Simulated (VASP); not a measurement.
Set up this calculation in VASP 6.6.1, as the native input.

```yaml
Task: single point
Functional: PBE
Potentials_or_basis: VASP PAW PBE potentials, release 64 (Ti_sv, B)
Cutoff: 500 eV
k_mesh: 6 × 6 × 6
Occupations: gaussian, width 0.1 eV
Spin: no spin polarisation
Dipole_correction: no
Further_INCAR_settings: ALGO = Normal; EDIFF = 1e-06; NBANDS = 14
```

The structure of TiB lies in POSCAR:

```
TiB
1.0
    2.5337655500      0.0000000000      0.0000000000
   -1.2668827800      2.1943053400      0.0000000000
    0.0000000000      0.0000000000      3.3325918100
Ti B
1 1
Direct
    0.0000000000      0.0000000000      0.5000000000
    0.0000000000      0.0000000000      0.0000000000
```

The cell was generated, and may not be a known phase.

One way to write it, as run:

INCAR

```
PREC = Accurate
ENCUT = 500
EDIFF = 1E-6
ISMEAR = 0
SIGMA = 0.1
LREAL = False
LASPH = True
NELM = 120
ALGO = Normal
ISIF = 2
LWAVE = False
LCHARG = False
GGA = PE
NBANDS = 14
GGA_COMPAT = False
```

KPOINTS

```
Automatic mesh
0
Gamma
  6 6 6
```

Potentials or basis: VASP PAW PBE potentials, release 64 (Ti_sv, B).

Run with:

```sh
$ cat potpaw_PBE.64/Ti_sv/POTCAR potpaw_PBE.64/B/POTCAR > POTCAR
$ mpirun -np 1 vasp_std > vasp.out
```

It gave:

```json
{"Pressure": "104.6 GPa", "Band gap on the k mesh": "zero (an odd number of electrons rules out a gap without spin polarisation)"}
```

Caveat: the k points lie up to 0.48 Å⁻¹ apart, too coarse for converged energies and pressures of a metal; an odd number of electrons without spin polarisation forces a metal; a magnetic or distorted state may lie lower.

Wall time 6.8 s on 1 thread of Intel Xeon 8481C (shared host), peak memory 0.12 GiB.
